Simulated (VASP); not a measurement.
# PbS (Fm-3m) in VASP: single point with LDA

Aim: the single point of PbS with LDA.

Everything below comes from runs of VASP 6.6.1. Logs are shortened: lines on timing, memory, paths and dates and some standing lists are left out, and cuts for length are marked.

## 1. The cell of the first run

Symmetry: Fm-3m, No. 225, cubic system. The conventional cell has a = 5.976 Å, b = 5.976 Å, c = 5.976 Å, α = 90.00°, β = 90.00°, γ = 90.00°. Pb (site symmetry m-3m) has 6 S at 2.99 Å within 3.9 Å. S (site symmetry m-3m) has 6 Pb at 2.99 Å within 3.9 Å.

## 2. Single point, LDA

INCAR

```
SYSTEM = PbS
PREC = Accurate ; ENCUT = 500
EDIFF = 1E-6 ; ISMEAR = 0
SIGMA = 0.1 ; LREAL = .FALSE.
LASPH = .TRUE. ; NELM = 120
ALGO = Normal ; ISIF = 2
LWAVE = .FALSE. ; LCHARG = .FALSE.
GGA = CA ; NBANDS = 17
GGA_COMPAT = .FALSE.
```

KPOINTS

```
Automatic mesh
0
G
  6 6 6
  0 0 0
```

POSCAR

```
PbS
1.0
    0.0000000000      2.9880867000      2.9880867000
    2.9880867000      0.0000000000      2.9880867000
    2.9880867000      2.9880867000      0.0000000000
Pb S
1 1
Direct
    0.5000000000      0.5000000000      0.5000000000
    0.0000000000      0.0000000000      0.0000000000
```

Potentials or basis: VASP PAW LDA potentials, release 64 (Pb_d, S).

The run is started by

```
> cat potpaw_LDA.64/Pb_d/POTCAR potpaw_LDA.64/S/POTCAR > POTCAR
> mpirun -np 1 vasp_std > vasp.out
```

OUTCAR:

```text
SYSTEM = PbS
   PREC = Accurate
   ENCUT = 500
   EDIFF = 1E-6
   ISMEAR = 0
   LREAL = .FALSE.
   LASPH = .TRUE.
   NELM = 120
   ISIF = 2
   GGA = CA

 ion  position               nearest neighbor table
   1  0.500  0.500  0.500-   2 2.99   2 2.99   2 2.99   2 2.99   2 2.99   2 2.99
   2  0.000  0.000  0.000-   1 2.99   1 2.99   1 2.99   1 2.99   1 2.99   1 2.99

  LATTYP: Found a face centered cubic cell.
 ALAT       =     5.9761734000

  Lattice vectors:

 A1 = (   0.0000000000,   2.9880867000,   2.9880867000)
 A2 = (   2.9880867000,   0.0000000000,   2.9880867000)
 A3 = (   2.9880867000,   2.9880867000,   0.0000000000)

Analysis of symmetry for initial positions (statically):
=====================================================================
 Subroutine PRICEL returns:
 Original cell was already a primitive cell.

 Routine SETGRP: Setting up the symmetry group for a
 face centered cubic supercell.

 Subroutine GETGRP returns: Found 48 space group operations
 (whereof 48 operations were pure point group operations)
 out of a pool of 48 trial point group operations.

The static configuration has the point symmetry O_h .

Analysis of symmetry for dynamics (positions and initial velocities):
=====================================================================
 Subroutine PRICEL returns:
 Original cell was already a primitive cell.

 Routine SETGRP: Setting up the symmetry group for a
 face centered cubic supercell.

 Subroutine GETGRP returns: Found 48 space group operations
 (whereof 48 operations were pure point group operations)
 out of a pool of 48 trial point group operations.

The dynamic configuration has the point symmetry O_h .

 Subroutine INISYM returns: Found 48 space group operations
 (whereof 48 operations are pure point group operations),
 and found     1 'primitive' translations

----------------------------------------------------------------------------------------

                                     Primitive cell

  volume of cell :      53.3592

  direct lattice vectors                    reciprocal lattice vectors
     0.000000000  2.988086700  2.988086700    -0.167331155  0.167331155  0.167331155
     2.988086700  0.000000000  2.988086700     0.167331155 -0.167331155  0.167331155
     2.988086700  2.988086700  0.000000000     0.167331155  0.167331155 -0.167331155

  length of vectors
     4.225792737  4.225792737  4.225792737     0.289826063  0.289826063  0.289826063

  position of ions in fractional coordinates (direct lattice)
     0.500000000  0.500000000  0.500000000
     0.000000000  0.000000000  0.000000000

  ion indices of the primitive-cell ions
   primitive index   ion index
                 1           1
                 2           2

----------------------------------------------------------------------------------------

 KPOINTS: Automatic mesh

Automatic generation of k-mesh.
 Grid dimensions read from file:
 generate k-points for:    6    6    6

 Generating k-lattice:

  Cartesian coordinates                     Fractional coordinates (reciprocal lattice)
    -0.027888526  0.027888526  0.027888526     0.166666667  0.000000000  0.000000000
     0.027888526 -0.027888526  0.027888526     0.000000000  0.166666667  0.000000000
     0.027888526  0.027888526 -0.027888526     0.000000000  0.000000000  0.166666667

  Length of vectors
     0.048304344  0.048304344  0.048304344

  Shift w.r.t. Gamma in fractional coordinates (k-lattice)
     0.000000000  0.000000000  0.000000000

 Subroutine IBZKPT returns following result:
 ===========================================

 Found     16 irreducible k-points:

 Following reciprocal coordinates:
            Coordinates               Weight
  0.000000  0.000000  0.000000      1.000000
  0.166667  0.000000  0.000000      8.000000
  0.333333  0.000000  0.000000      8.000000
  0.500000  0.000000  0.000000      4.000000
  0.166667  0.166667  0.000000      6.000000
  0.333333  0.166667  0.000000     24.000000
[... 8 lines left out ...]
 -0.333333  0.333333  0.166667     24.000000
 -0.333333  0.500000  0.166667     12.000000
   k-points           NKPTS =     16   k-points in BZ     NKDIM =     16   number of bands    NBANDS=     17
   number of dos      NEDOS =    301   number of ions     NIONS =      2
   total plane-waves  NPLWV =  32768
   dimension x,y,z NGX =    32 NGY =   32 NGZ =   32
   dimension x,y,z NGXF=    64 NGYF=   64 NGZF=   64
   ions per type =               1   1
   NGX,Y,Z   is equivalent  to a cutoff of  12.59, 12.59, 12.59 a.u.
   NGXF,Y,Z  is equivalent  to a cutoff of  25.18, 25.18, 25.18 a.u.
 SYSTEM =  PbS
   PREC   = accura    normal or accurate (medium, high low for compatibility)
   ISTART =      0    job   : 0-new  1-cont  2-samecut
   ICHARG =      2    charge: 1-file 2-atom 10-const
   ISPIN  =      1    spin polarized calculation?
   LNONCOLLINEAR =      F non collinear calculations
   LSORBIT =      F    spin-orbit coupling
   LASPH  =      T    aspherical Exc in radial PAW
   ENCUT  =  500.0 eV  36.75 Ry    6.06 a.u.   7.70  7.70  7.70*2*pi/ulx,y,z
   NELM   =    120;   NELMIN=  2; NELMDL= -5     # of ELM steps
   EDIFF  = 0.1E-05   stopping-criterion for ELM
   LREAL  =      F    real-space projection
   EDIFFG = 0.1E-04   stopping-criterion for IOM
   NSW    =      0    number of steps for IOM
   IBRION =     -1    ionic relax: 0-MD 1-quasi-New 2-CG
   NFREE  =      0    steps in history (QN), initial steepest desc. (CG)
   ISIF   =      2    stress and relaxation
   ISYM   =      2    0-nonsym 1-usesym 2-fastsym
   POTIM  = 0.5000    time-step for ionic-motion
   TEBEG  =    0.0;   TEEND  =   0.0 temperature during run
   PSTRESS=    0.0 pullay stress
   NELECT =      20.0000    total number of electrons
   NUPDOWN=      -1.0000    fix difference up-down
   EMIN   =  10.00;   EMAX   =-10.00  energy-range for DOS
   EFERMI =   0.00;   METHOD = LEGACY
   ISMEAR =     0;   SIGMA  =   0.10  broadening in eV -4-tet -1-fermi 0-gaus
   EFERMI_NEDOS =   21; number of points for ismear=-14 and -15
   IALGO  =     38    algorithm
   IMIX   =      4    mixing-type and parameters
     AMIX     =   0.40;   BMIX     =  1.00
     AMIX_MAG =   1.60;   BMIX_MAG =  1.00
  volume/ion in A,a.u.               =      26.68       180.04
  Fermi-wavevector in a.u.,A,eV,Ry     =   1.180361  2.230559 18.956356  1.393253
  Thomas-Fermi vector in A             =   2.316655
   LORBIT       =      0    0 simple, 1 ext, 2 COOP (PROOUT), +10 PAW based schemes
   GGA     = CA    functional components
   LHFCALC =     F    Hartree Fock is set to
   AEXX    =    0.0000 exact exchange contribution
   IVDW    =     0    specifies the selected vdW correction
   LEPSILON=     F    determine dielectric tensor
   LRPA    =     F    only Hartree local field effects (RPA)
 non-spin polarized calculation
 Gauss-broadening in eV      SIGMA  =   0.10
  energy-cutoff  :      500.00
  volume of cell :       53.36
 maximum number of plane-waves:      1363
   NGX = 15   NGY = 15   NGZ = 15

 number of electron      20.0000001 magnetization

 Free energy of the ion-electron system (eV)
  ---------------------------------------------------
  ext. energy  EPLUGINS =         0.00000000
  ---------------------------------------------------
  free energy    TOTEN  =        -9.96134437 eV

  energy without entropy =       -9.96107687  energy(sigma->0) =       -9.96121062

 E-fermi :   5.4199     XC(G=0):  -9.9274

 val. band max:        5.2764835104   @ k =   0.5000   0.0000   0.0000
 cond. band min:       5.5632319880   @ k =   0.5000   0.0000   0.0000
 fundamental gap:      0.2867484776
 Fermi energy:         5.4198577475

 k-point     1 :       0.0000    0.0000    0.0000
  band No.  band energies     occupation
      1     -11.4363      2.00000
      2     -11.4363      2.00000
      3     -11.4363      2.00000
      4     -11.4267      2.00000
      5     -11.4267      2.00000
      6      -8.0716      2.00000
[... 9 lines left out ...]
     16      11.9983      0.00000
     17      13.7983      0.00000

 k-point     2 :       0.1667    0.0000    0.0000
  band No.  band energies     occupation
      1     -11.4365      2.00000
      2     -11.4365      2.00000
      3     -11.4351      2.00000
      4     -11.4227      2.00000
      5     -11.4227      2.00000
      6      -7.8410      2.00000
[... 9 lines left out ...]
     16      12.5937      0.00000
     17      15.6238      0.00000

 k-point     3 :       0.3333    0.0000    0.0000
  band No.  band energies     occupation
      1     -11.4496      2.00000
      2     -11.4496      2.00000
      3     -11.4335      2.00000
      4     -11.4020      2.00000
      5     -11.4020      2.00000
      6      -7.2543      2.00000
[... 9 lines left out ...]
     16      13.9971      0.00000
     17      17.2761      0.00000

 k-point     4 :       0.5000    0.0000    0.0000
  band No.  band energies     occupation
      1     -11.4565      2.00000
      2     -11.4565      2.00000
      3     -11.4330      2.00000
      4     -11.3912      2.00000
      5     -11.3912      2.00000
      6      -6.8391      2.00000
[... 9 lines left out ...]
     16      15.4199      0.00000
     17      15.6924      0.00000

 k-point     5 :       0.1667    0.1667    0.0000
  band No.  band energies     occupation
      1     -11.4480      2.00000
      2     -11.4423      2.00000
      3     -11.4224      2.00000
      4     -11.4224      2.00000
      5     -11.4206      2.00000
      6      -7.7591      2.00000
[... 9 lines left out ...]
     16      13.7419      0.00000
     17      14.7189      0.00000

 k-point     6 :       0.3333    0.1667    0.0000
  band No.  band energies     occupation
      1     -11.4712      2.00000
      2     -11.4407      2.00000
      3     -11.4299      2.00000
      4     -11.4098      2.00000
      5     -11.3990      2.00000
      6      -7.2787      2.00000
[... 9 lines left out ...]
     16      14.8905      0.00000
     17      16.5839      0.00000

 k-point     7 :       0.5000    0.1667    0.0000
  band No.  band energies     occupation
      1     -11.4795      2.00000
      2     -11.4418      2.00000
      3     -11.4296      2.00000
      4     -11.4035      2.00000
      5     -11.3893      2.00000
      6      -6.7526      2.00000
[... 9 lines left out ...]
     16      15.6882      0.00000
     17      16.0610      0.00000

 k-point     8 :      -0.3333    0.1667    0.0000
  band No.  band energies     occupation
      1     -11.4663      2.00000
      2     -11.4462      2.00000
      3     -11.4264      2.00000
      4     -11.4021      2.00000
      5     -11.4014      2.00000
      6      -6.8960      2.00000
[... 9 lines left out ...]
     16      15.2052      0.00000
     17      16.3520      0.00000

 k-point     9 :      -0.1667    0.1667    0.0000
  band No.  band energies     occupation
      1     -11.4449      2.00000
      2     -11.4407      2.00000
      3     -11.4331      2.00000
      4     -11.4208      2.00000
      5     -11.4076      2.00000
      6      -7.4818      2.00000
[... 9 lines left out ...]
     16      14.3497      0.00000
     17      15.1002      0.00000

 k-point    10 :       0.3333    0.3333    0.0000
  band No.  band energies     occupation
      1     -11.5185      2.00000
      2     -11.4544      2.00000
      3     -11.4084      2.00000
      4     -11.3935      2.00000
      5     -11.3935      2.00000
      6      -6.9593      2.00000
[... 9 lines left out ...]
     16      16.0542      0.00000
     17      16.6466      0.00000

 k-point    11 :       0.5000    0.3333    0.0000
  band No.  band energies     occupation
      1     -11.5355      2.00000
      2     -11.4490      2.00000
      3     -11.4138      2.00000
      4     -11.3897      2.00000
      5     -11.3838      2.00000
      6      -6.5552      2.00000
[... 9 lines left out ...]
     16      16.5594      0.00000
     17      17.0464      0.00000

 k-point    12 :      -0.3333    0.3333    0.0000
  band No.  band energies     occupation
      1     -11.5080      2.00000
      2     -11.4288      2.00000
      3     -11.4265      2.00000
      4     -11.4046      2.00000
      5     -11.3919      2.00000
      6      -6.5129      2.00000
[... 9 lines left out ...]
     16      15.2983      0.00000
     17      17.0819      0.00000

 k-point    13 :       0.5000    0.5000    0.0000
  band No.  band energies     occupation
      1     -11.5650      2.00000
      2     -11.4604      2.00000
      3     -11.4023      2.00000
      4     -11.3786      2.00000
      5     -11.3786      2.00000
      6      -6.4416      2.00000
[... 9 lines left out ...]
     16      17.4395      0.00000
     17      17.5921      0.00000

 k-point    14 :       0.5000    0.3333    0.1667
  band No.  band energies     occupation
      1     -11.4970      2.00000
      2     -11.4371      2.00000
      3     -11.4299      2.00000
      4     -11.3988      2.00000
      5     -11.3941      2.00000
      6      -6.8035      2.00000
[... 9 lines left out ...]
     16      15.8290      0.00000
     17      16.1417      0.00000

 k-point    15 :      -0.3333    0.3333    0.1667
  band No.  band energies     occupation
      1     -11.5065      2.00000
      2     -11.4341      2.00000
      3     -11.4184      2.00000
      4     -11.4152      2.00000
      5     -11.3855      2.00000
      6      -6.5124      2.00000
[... 9 lines left out ...]
     16      16.6632      0.00000
     17      16.9312      0.00000

 k-point    16 :      -0.3333    0.5000    0.1667
  band No.  band energies     occupation
      1     -11.5364      2.00000
      2     -11.4408      2.00000
      3     -11.4176      2.00000
      4     -11.3999      2.00000
      5     -11.3785      2.00000
      6      -6.4067      2.00000
[... 9 lines left out ...]
     16      17.0302      0.00000
     17      17.5964      0.00000

------------------------ aborting loop because EDIFF is reached ----------------------------------------

  FORCE on cell =-STRESS in cart. coord.  units (eV):
  Direction    XX          YY          ZZ          XY          YZ          ZX
  --------------------------------------------------------------------------------------
  -------------------------------------------------------------------------------------
  Total       -1.2434862     -1.2434862     -1.2434862      0.0000000      0.0000000      0.0000000
  in kB      -37.3372184    -37.3372184    -37.3372184      0.0000000      0.0000000      0.0000000
  external PRESSURE =     -37.3372184 kB  Pullay stress =       0.0000000 kB

 VOLUME and BASIS-vectors are now :
 -----------------------------------------------------------------------------
  energy-cutoff  :      500.00
  volume of cell :       53.36
      direct lattice vectors                 reciprocal lattice vectors
     0.000000000  2.988086700  2.988086700    -0.167331155  0.167331155  0.167331155
     2.988086700  0.000000000  2.988086700     0.167331155 -0.167331155  0.167331155
     2.988086700  2.988086700  0.000000000     0.167331155  0.167331155 -0.167331155

 POSITION                                       TOTAL-FORCE (eV/Angst)
 -----------------------------------------------------------------------------------
      2.98809      2.98809      2.98809        -0.000000     -0.000000     -0.000000
      0.00000      0.00000      0.00000         0.000000      0.000000      0.000000
 -----------------------------------------------------------------------------------
    total drift:                                0.000000     -0.000000      0.000000

  FREE ENERGIE OF THE ION-ELECTRON SYSTEM (eV)
  ---------------------------------------------------
  free  energy   TOTEN  =        -9.9613443693 eV

  energy  without entropy=       -9.9610768728  energy(sigma->0) =       -9.96121062
```

Wall time 18 s (1 thread of Intel Xeon 8481C, shared host); peak memory 0.15 GiB.

What came out:

- Free energy: -9.9613 eV
- Pressure: -3.7 GPa
- Band gap on the k mesh: 0.29 eV

Levels at points of the mesh, in eV from the valence-band top:
| k point | band 7 | band 8 | band 9 | band 10 | band 11 | band 12 | band 13 | band 14 |
| --- | --- | --- | --- | --- | --- | --- | --- | --- |
| (0.00, 0.00, 0.00) | -6.10 | -2.03 | -2.03 | -2.03 | 5.03 | 5.03 | 5.03 | 6.72 |
| (0.50, 0.00, 0.00) | -8.78 | -1.64 | -1.64 | 0.00 | 0.29 | 1.90 | 1.90 | 8.47 |
| (0.50, 0.50, 0.00) | -7.22 | -5.04 | -3.30 | -3.30 | 3.85 | 5.41 | 5.50 | 5.50 |

Caveat: the cell stands under tension; spin-orbit coupling is left out, which moves the levels of the heavy elements.
